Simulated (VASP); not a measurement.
# Hg (P6_3/mmc) in VASP: notebook

Runs on Hg. Level: LDA. Tasks: single point.

All numbers are computed with VASP 6.6.1; they aren't measurements. Logs are shortened: lines on timing, memory, paths and dates and some standing lists are left out, and cuts for length are marked.

**1. The cell of the first run**

It takes space group P6_3/mmc (No. 194, hexagonal). The conventional cell has a = 2.659 Å, b = 2.659 Å, c = 4.399 Å, α = 90.00°, β = 90.00°, γ = 120.00°. Within 3.5 Å of Hg (site symmetry -6m2) lie 12 Hg at 2.66 to 2.68 Å.

**2. Single point, LDA**

INCAR

```
  PREC = Accurate
  ENCUT = 520
  EDIFF = 1E-6
  ISMEAR = -1
  SIGMA = 0.08
  LREAL = False
  LASPH = True
  NELM = 60
  ALGO = Normal
  ISIF = 2
  LWAVE = False
  LCHARG = False
  GGA = CA
  NBANDS = 19
```

KPOINTS

```
Automatic mesh
0
Gamma
  16 16 9
```

POSCAR

```
Hg
1.0
    2.6592698409      0.0000000000      0.0000000000
   -1.3296349205      2.3029952377      0.0000000000
    0.0000000000      0.0000000000      4.3990659184
Hg
2
Direct
    0.3333333333      0.6666666667      0.2500000000
    0.6666666667      0.3333333333      0.7500000000
```

Potentials or basis: VASP PAW LDA potentials, release 64 (Hg).

Started as:

```console
> cat potpaw_LDA.64/Hg/POTCAR > POTCAR
> mpirun -np 1 vasp_std > vasp.out
```

OUTCAR:

```text
PREC = Accurate
   ENCUT = 520
   EDIFF = 1E-6
   ISMEAR = -1
   LREAL = False
   LASPH = True
   NELM = 60
   ISIF = 2
   GGA = CA

 ion  position               nearest neighbor table
   1  0.333  0.667  0.250-   2 2.68   2 2.68   2 2.68   2 2.68   2 2.68   2 2.68   2 3.78   2 3.78
                             2 3.78   2 3.78   2 3.78   2 3.78
   2  0.667  0.333  0.750-   1 2.68   1 2.68   1 2.68   1 2.68   1 2.68   1 2.68   1 3.78   1 3.78
                             1 3.78   1 3.78   1 3.78   1 3.78

  LATTYP: Found a hexagonal cell.
 ALAT       =     2.6592698409
 C/A-ratio  =     1.6542382615

  Lattice vectors:

 A1 = (   2.6592698409,   0.0000000000,   0.0000000000)
 A2 = (  -1.3296349205,   2.3029952377,   0.0000000000)
 A3 = (   0.0000000000,   0.0000000000,   4.3990659184)

Analysis of symmetry for initial positions (statically):
=====================================================================
 Subroutine PRICEL returns:
 Original cell was already a primitive cell.

 Routine SETGRP: Setting up the symmetry group for a
 hexagonal supercell.

 Subroutine GETGRP returns: Found 24 space group operations
 (whereof 12 operations were pure point group operations)
 out of a pool of 24 trial point group operations.

The static configuration has the point symmetry D_3d.
 The point group associated with its full space group is D_6h.

Analysis of symmetry for dynamics (positions and initial velocities):
=====================================================================
 Subroutine PRICEL returns:
 Original cell was already a primitive cell.

 Routine SETGRP: Setting up the symmetry group for a
 hexagonal supercell.

 Subroutine GETGRP returns: Found 24 space group operations
 (whereof 12 operations were pure point group operations)
 out of a pool of 24 trial point group operations.

The dynamic configuration has the point symmetry D_3d.
 The point group associated with its full space group is D_6h.

 Subroutine INISYM returns: Found 24 space group operations
 (whereof 12 operations are pure point group operations),
 and found     1 'primitive' translations

----------------------------------------------------------------------------------------

                                     Primitive cell

  volume of cell :      26.9411

  direct lattice vectors                    reciprocal lattice vectors
     2.659269841  0.000000000  0.000000000     0.376043072  0.217108569  0.000000000
    -1.329634920  2.302995238  0.000000000     0.000000000  0.434217138  0.000000000
[... 83 lines left out ...]
   ENCUT  =  520.0 eV  38.22 Ry    6.18 a.u.   4.94  4.94  8.18*2*pi/ulx,y,z
   NELM   =     60;   NELMIN=  2; NELMDL= -5     # of ELM steps
   EDIFF  = 0.1E-05   stopping-criterion for ELM
   LREAL  =      F    real-space projection
   EDIFFG = 0.1E-04   stopping-criterion for IOM
   NSW    =      0    number of steps for IOM
   IBRION =     -1    ionic relax: 0-MD 1-quasi-New 2-CG
   NFREE  =      0    steps in history (QN), initial steepest desc. (CG)
   ISIF   =      2    stress and relaxation
   ISYM   =      2    0-nonsym 1-usesym 2-fastsym
   POTIM  = 0.5000    time-step for ionic-motion
   TEBEG  =    0.0;   TEEND  =   0.0 temperature during run
   PSTRESS=    0.0 pullay stress
   NELECT =      24.0000    total number of electrons
   NUPDOWN=      -1.0000    fix difference up-down
   EMIN   =  10.00;   EMAX   =-10.00  energy-range for DOS
   EFERMI =   0.00;   METHOD = LEGACY
   ISMEAR =    -1;   SIGMA  =   0.08  broadening in eV -4-tet -1-fermi 0-gaus
   EFERMI_NEDOS =   21; number of points for ismear=-14 and -15
   IALGO  =     38    algorithm
   IMIX   =      4    mixing-type and parameters
     AMIX     =   0.40;   BMIX     =  1.00
     AMIX_MAG =   1.60;   BMIX_MAG =  1.00
  volume/ion in A,a.u.               =      13.47        90.90
  Fermi-wavevector in a.u.,A,eV,Ry     =   1.575215  2.976725 33.760183  2.481303
  Thomas-Fermi vector in A             =   2.676233
   LORBIT       =      0    0 simple, 1 ext, 2 COOP (PROOUT), +10 PAW based schemes
   GGA     = CA    functional components
   LHFCALC =     F    Hartree Fock is set to
   AEXX    =    0.0000 exact exchange contribution
   IVDW    =     0    specifies the selected vdW correction
   LEPSILON=     F    determine dielectric tensor
   LRPA    =     F    only Hartree local field effects (RPA)
 non-spin polarized calculation
  energy-cutoff  :      520.00
  volume of cell :       26.94
 maximum number of plane-waves:       756
 NGX is ok and might be reduce to    20

 number of electron      23.9999996 magnetization

 Free energy of the ion-electron system (eV)
  ---------------------------------------------------
  ext. energy  EPLUGINS =         0.00000000
  ---------------------------------------------------
  free energy    TOTEN  =         2.33420746 eV

  energy without entropy =        2.34070383  energy(sigma->0) =        2.33745565

 E-fermi :  10.3940     XC(G=0): -14.4074

 val. band max:       10.3758686214   @ k =   0.3750   0.0625   0.0000
 cond. band min:      10.4765789033   @ k =   0.0625   0.0625   0.1111
 fundamental gap:      0.1007102819
 Fermi energy:        10.3940367291

 k-point     1 :       0.0000    0.0000    0.0000
  band No.  band energies     occupation
      1      -6.2161      2.00000
      2      -3.9609      2.00000
      3      -1.0468      2.00000
      4      -0.7988      2.00000
      5      -0.7988      2.00000
      6      -0.3766      2.00000
[... 505 lines left out ...]
      6      -0.3705      2.00000
[... 11 lines left out ...]
     18      23.2490      0.00000
     19      23.9223      0.00000

 [... further k-points ...]

------------------------ aborting loop because EDIFF is reached ----------------------------------------

  FORCE on cell =-STRESS in cart. coord.  units (eV):
  Direction    XX          YY          ZZ          XY          YZ          ZX
  --------------------------------------------------------------------------------------
  -------------------------------------------------------------------------------------
  Total       23.3630296     23.3630296     23.3203010     -0.0000000      0.0000000      0.0000000
  in kB     1389.3888965   1389.3888964   1386.8478479     -0.0000000      0.0000000      0.0000000
  external PRESSURE =    1388.5418802 kB  Pullay stress =       0.0000000 kB

 VOLUME and BASIS-vectors are now :
 -----------------------------------------------------------------------------
  energy-cutoff  :      520.00
  volume of cell :       26.94
      direct lattice vectors                 reciprocal lattice vectors
     2.659269841  0.000000000  0.000000000     0.376043072  0.217108569  0.000000000
    -1.329634920  2.302995238  0.000000000     0.000000000  0.434217138  0.000000000
     0.000000000  0.000000000  4.399065918     0.000000000  0.000000000  0.227320986

 POSITION                                       TOTAL-FORCE (eV/Angst)
 -----------------------------------------------------------------------------------
     -0.00000      1.53533      1.09977         0.000000     -0.000000      0.000000
      1.32963      0.76767      3.29930        -0.000000      0.000000      0.000000
 -----------------------------------------------------------------------------------
    total drift:                               -0.000000      0.000000     -0.000000

  FREE ENERGIE OF THE ION-ELECTRON SYSTEM (eV)
  ---------------------------------------------------
  free  energy   TOTEN  =         2.3342074636 eV

  energy  without entropy=        2.3407038325  energy(sigma->0) =        2.33745565
```

stdout:

```text
POSCAR found type information on POSCAR Hg
 POSCAR found :  1 types and       2 ions
 scaLAPACK will be used
 LDA part: xc-table for (Slater(with rela. corr.)+CA(PZ))
 , standard interpolation
 POSCAR, INCAR and KPOINTS ok, starting setup
 FFT: planning ... GRIDC
 FFT: planning ... GRID_SOFT
 FFT: planning ... GRID
 WAVECAR not read
 entering main loop
```

Run time: 51 s. Hardware: 1 thread of Intel Xeon (Emerald Rapids), shared host; peak memory 0.18 GiB.

Results:

```yaml
Free_energy: 2.3342 eV
Pressure: 138.9 GPa
Band_gap_on_the_k_mesh: zero (bands 12 and 13 overlap by 1.77 eV)
```

Stress tensor (GPa, compression positive):
```
138.94   0.00   0.00
  0.00 138.94   0.00
  0.00   0.00 138.68
```

Caveat: the cell stands under pressure; spin-orbit coupling is left out, which moves the levels of the heavy elements.

**3. Single point, LDA**

INCAR

```
SYSTEM = Hg
PREC     = Accurate       ! precision mode
ENCUT    = 520            ! plane-wave cutoff, eV
EDIFF    = 1E-6           ! SCF threshold, eV
ISMEAR   = -1             ! smearing method
SIGMA    = 0.08           ! smearing width, eV
LREAL    = .False.        ! projectors in reciprocal space
LASPH    = .True.         ! aspherical terms in the spheres
NELM     = 100            ! most SCF steps
ALGO     = Normal         ! electronic algorithm
ISIF     = 2              ! what is computed and relaxed
LWAVE    = .False.        ! write WAVECAR
LCHARG   = .False.        ! write CHGCAR
NBANDS   = 19             ! bands
```

KPOINTS

```
regular mesh
0
Gamma
  16 16 9
  0 0 0
```

POSCAR is that of step 2.

Potentials or basis: VASP PAW LDA potentials, release 64 (Hg).

Started as:

```console
> cat potpaw_LDA.64/Hg/POTCAR > POTCAR
> mpirun -np 1 vasp_std > vasp.out
```

OUTCAR:

```text
SYSTEM = Hg
   PREC = Accurate
   ENCUT = 520
   EDIFF = 1E-6
   ISMEAR = -1
   LREAL = .False.
   LASPH = .True.
   NELM = 100
   ISIF = 2

 ion  position               nearest neighbor table
   1  0.333  0.667  0.250-   2 2.68   2 2.68   2 2.68   2 2.68   2 2.68   2 2.68   2 3.78   2 3.78
                             2 3.78   2 3.78   2 3.78   2 3.78
   2  0.667  0.333  0.750-   1 2.68   1 2.68   1 2.68   1 2.68   1 2.68   1 2.68   1 3.78   1 3.78
                             1 3.78   1 3.78   1 3.78   1 3.78

  LATTYP: Found a hexagonal cell.
 ALAT       =     2.6592698409
 C/A-ratio  =     1.6542382615

  Lattice vectors:

 A1 = (   2.6592698409,   0.0000000000,   0.0000000000)
 A2 = (  -1.3296349205,   2.3029952377,   0.0000000000)
 A3 = (   0.0000000000,   0.0000000000,   4.3990659184)

Analysis of symmetry for initial positions (statically):
=====================================================================
 Subroutine PRICEL returns:
 Original cell was already a primitive cell.

 Routine SETGRP: Setting up the symmetry group for a
 hexagonal supercell.

 Subroutine GETGRP returns: Found 24 space group operations
 (whereof 12 operations were pure point group operations)
 out of a pool of 24 trial point group operations.

The static configuration has the point symmetry D_3d.
[... 164 lines left out ...]

 val. band max:       10.3758686214   @ k =   0.3750   0.0625   0.0000
 cond. band min:      10.4765789033   @ k =   0.0625   0.0625   0.1111
 fundamental gap:      0.1007102819
 Fermi energy:        10.3940367291

 k-point     1 :       0.0000    0.0000    0.0000
  band No.  band energies     occupation
      1      -6.2161      2.00000
      2      -3.9609      2.00000
      3      -1.0468      2.00000
      4      -0.7988      2.00000
      5      -0.7988      2.00000
      6      -0.3766      2.00000
[... 505 lines left out ...]
      6      -0.3705      2.00000
[... 11 lines left out ...]
     18      23.2490      0.00000
     19      23.9223      0.00000

 [... further k-points ...]

------------------------ aborting loop because EDIFF is reached ----------------------------------------

  FORCE on cell =-STRESS in cart. coord.  units (eV):
  Direction    XX          YY          ZZ          XY          YZ          ZX
  --------------------------------------------------------------------------------------
  -------------------------------------------------------------------------------------
  Total       23.3630296     23.3630296     23.3203010     -0.0000000      0.0000000      0.0000000
  in kB     1389.3888965   1389.3888964   1386.8478479     -0.0000000      0.0000000      0.0000000
  external PRESSURE =    1388.5418802 kB  Pullay stress =       0.0000000 kB

 VOLUME and BASIS-vectors are now :
 -----------------------------------------------------------------------------
  energy-cutoff  :      520.00
  volume of cell :       26.94
      direct lattice vectors                 reciprocal lattice vectors
     2.659269841  0.000000000  0.000000000     0.376043072  0.217108569  0.000000000
    -1.329634920  2.302995238  0.000000000     0.000000000  0.434217138  0.000000000
     0.000000000  0.000000000  4.399065918     0.000000000  0.000000000  0.227320986

 POSITION                                       TOTAL-FORCE (eV/Angst)
 -----------------------------------------------------------------------------------
     -0.00000      1.53533      1.09977         0.000000     -0.000000      0.000000
      1.32963      0.76767      3.29930        -0.000000      0.000000      0.000000
 -----------------------------------------------------------------------------------
    total drift:                               -0.000000      0.000000     -0.000000

  FREE ENERGIE OF THE ION-ELECTRON SYSTEM (eV)
  ---------------------------------------------------
  free  energy   TOTEN  =         2.3342074636 eV

  energy  without entropy=        2.3407038325  energy(sigma->0) =        2.33745565
```

OSZICAR:

```text
N       E                     dE             d eps       ncg     rms          rms(c)
DAV:   1     0.210471679433E+03    0.21047E+03   -0.13473E+04  5700   0.136E+03
DAV:   2     0.604959185799E+01   -0.20442E+03   -0.19773E+03  5939   0.368E+02
DAV:   3     0.210810601392E+01   -0.39415E+01   -0.39300E+01  6427   0.570E+01
DAV:   4     0.210103874283E+01   -0.70673E-02   -0.70666E-02  6251   0.230E+00
DAV:   5     0.210103024943E+01   -0.84934E-05   -0.84919E-05  6283   0.778E-02    0.330E+01
DAV:   6     0.226370152345E+01    0.16267E+00   -0.90566E-02  6226   0.386E+00    0.198E+01
DAV:   7     0.233185854540E+01    0.68157E-01   -0.55142E-02  6134   0.274E+00    0.556E-01
DAV:   8     0.233422540720E+01    0.23669E-02   -0.11625E-02  6060   0.140E+00    0.876E-02
DAV:   9     0.233421103194E+01   -0.14375E-04   -0.37634E-05  6410   0.562E-02    0.229E-02
DAV:  10     0.233420742888E+01   -0.36031E-05   -0.17084E-06  5194   0.110E-02    0.649E-03
DAV:  11     0.233420746359E+01    0.34715E-07   -0.32424E-07  3285   0.654E-03
   1 F= 0.23342075E+01 E0= 0.23374556E+01  d E =-.649637E-02
```

stdout:

```text
POSCAR found type information on POSCAR Hg
 POSCAR found :  1 types and       2 ions
 scaLAPACK will be used
 LDA part: xc-table for (Slater(with rela. corr.)+CA(PZ))
 , standard interpolation
 POSCAR, INCAR and KPOINTS ok, starting setup
 FFT: planning ... GRIDC
 FFT: planning ... GRID_SOFT
 FFT: planning ... GRID
 WAVECAR not read
 entering main loop
```

It took 42 s on 1 thread of Intel Xeon 8481C, shared host; peak memory 0.18 GiB.

What came out:

```
Free energy            : 2.3342 eV
Pressure               : 138.9 GPa
Band gap on the k mesh : zero (bands 12 and 13 overlap by 1.77 eV)
```

Stress tensor (GPa, compression positive):
```
138.94   0.00   0.00
  0.00 138.94   0.00
  0.00   0.00 138.68
```

Levels at points of the mesh, in eV from the Fermi level:
```
           k point  band 9  band 10  band 11  band 12  band 13  band 14  band 15  band 16
(0.00, 0.00, 0.00)  -10.00    -8.13    -8.13    -6.22    -1.06    12.28    14.22    15.22
(0.50, 0.00, 0.00)   -7.77    -7.52    -4.62    -2.98     2.36     3.94     4.75     7.32
```

Caveat: the cell stands under pressure; spin-orbit coupling is left out, which moves the levels of the heavy elements.

The gap in the log of VASP goes by the Fermi energy; the results here count the filled bands.